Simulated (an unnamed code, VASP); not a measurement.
## InOs in VASP and in the unnamed code

Contents of POSCAR:

```
InOs
1.0
    0.0000000000      2.8714740000      2.8714740000
    2.8714740000      0.0000000000      2.8714740000
    2.8714740000      2.8714740000      0.0000000000
In Os
1 1
Direct
    0.0000000000      0.0000000000      0.0000000000
    0.2500000000      0.2500000000      0.2500000000
```

Contents of INCAR.step1:

```
PREC     = Accurate       # precision mode
ENCUT    = 660            # plane-wave cutoff, eV
ISMEAR   = -1             # smearing method
SIGMA    = 0.0138         # smearing width, eV
LREAL    = False          # projectors in reciprocal space
LASPH    = True           # aspherical terms in the spheres
NELM     = 120            # most SCF steps
NBANDS   = 18             # bands
GGA      = PE             # functional
ALGO     = Normal         # electronic algorithm
EDIFF    = 1E-5           # SCF threshold, eV
LWAVE    = True           # write WAVECAR
LCHARG   = False          # write CHGCAR
GGA_COMPAT= False
```

INCAR.step2

```
PREC     = Accurate       # precision mode
ENCUT    = 660            # plane-wave cutoff, eV
EDIFF    = 1E-6           # SCF threshold, eV
ISMEAR   = -1             # smearing method
SIGMA    = 0.0138         # smearing width, eV
LREAL    = False          # projectors in reciprocal space
LASPH    = True           # aspherical terms in the spheres
NELM     = 120            # most SCF steps
ALGO     = Normal         # electronic algorithm
ISIF     = 2              # what is computed and relaxed
LWAVE    = False          # write WAVECAR
LCHARG   = False          # write CHGCAR
METAGGA  = R2SCAN         # meta-GGA
LMIXTAU  = True         
NBANDS   = 18             # bands
ISTART   = 1            
GGA_COMPAT= False
```

Contents of KPOINTS:

```
Automatic mesh
0
Gamma
  10 10 10
```

Input for the unnamed code:

```yaml
crystal:
  lattice:
    - [0.0, 2.871474, 2.871474]
    - [2.871474, 0.0, 2.871474]
    - [2.871474, 2.871474, 0.0]
  atoms:
    - { symbol: In, position: [0.0, 0.0, 0.0] }
    - { symbol: Os, position: [0.25, 0.25, 0.25] }
  symmetry: { tolerance: 0.0003 }
kpoints:
  mp_grid: { grid: [10, 10, 10], shift: [0, 0, 0] }
  band_path:
    path:
      - [0.0, 0.0, 0.0]
      - [-0.5, -0.5, 0.0]
      - [-0.375, -0.375, 0.25]
      - [-0.375, 0.0, 0.375]
      - [0.0, 0.0, 0.0]
      - [0.0, 0.0, 0.5]
      - [-0.5, -0.25, 0.25]
      - [-0.5, -0.5, 0.0]
    npoints: 8
magnetization:
  spin_polarized: false
scf:
  occupations: { method: fermi_dirac, width: 0.0138 }
  lower_state_search: "off"
  max_iter: 200
hamiltonian:
  pseudopotentials: { kind: paw }
  xc: r2scan
basis:
  ecutwfc: 500
  fft_grid_basis: typed
output:
  forces: true
  stress: true
  eigenvalues: true
  bader: true
  populations: true
  elf: true
  write_potential: true
  volumetric_format: npy
  dos:
    e_range: [-12, 8]
    de: 0.05
    projected: { site_lists: { In: [In], Os: [Os] } }
checkpoint:
  read: saved_state
```

Alike in both runs: task single point; functional r2SCAN; k mesh 10 × 10 × 10; occupations fermi-dirac, width 0.0138 eV; no spin polarisation.

|  | VASP | unnamed code |
| --- | --- | --- |
| version | VASP 6.6.1 | unnamed code |
| potentials or method | VASP PAW PBE potentials, release 64 (In_d, Os) | PAW plane waves |
| plane-wave cutoff (eV) | 660 | 500 |
| valence electrons in the cell | 21 | 29 |

VASP gave:

```
pressure (GPa) : 15.2
```

Q: Which values does the unnamed code return?

A: Pressure (GPa): 14.5.

VASP's potentials were made for PBE, not for r2SCAN. VASP's potentials hold 21 valence electrons a cell and the unnamed code's 29, so a difference there can come from the potentials and not from the codes.

Neither program's run includes spin-orbit coupling.
